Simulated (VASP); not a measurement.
Runs of VASP 6.6.1 on TePb. The structure is that of space group Fm-3m (No. 225), or close to it. The cells are those of the table. 

```csv
cell,gap on the mesh (eV),pressure (GPa)
"a = 4.529 Å, angles 60.0°, 2 atoms",0.68,1.4
"a = 4.620 Å, angles 60.0°, 2 atoms",0.80,(c)
"a = 4.708 Å, angles 60.0°, 2 atoms",(a),(b)
"a = 4.481 Å, angles 60.0°, 2 atoms",0.60,3.0
"a = 4.664 Å, angles 60.0°, 2 atoms",0.85,-1.8
```

Alike in all rows: task single point; level PBE+D3(BJ); potentials or basis VASP PAW PBE potentials, release 64 (Te, Pb_d); no spin polarisation; k mesh 8 × 8 × 8; cutoff (eV) 500; smearing gaussian 0.02 eV.

Question: Estimate the missing entries.

Answer: (a) 0.90; (b) -1.5; (c) -1.2.

Caveats: spin-orbit coupling is left out, which moves the levels of the heavy elements; the cell stands under pressure (at least some runs).

A k mesh can miss the band edges, and the runs leave out spin-orbit coupling on Pb, Te.

Timing: 5 timed runs behind this (PBE+D3(BJ) single point; inputs of 2 atoms) needed 26 to 32 s of wall time each (median 26 s), on one MPI rank of Intel Xeon Platinum 8259CL (Skylake/Cascade Lake). Launch command: `mpirun -np 1 vasp_std > vasp.out`. The hosts were shared, so the times are rough.
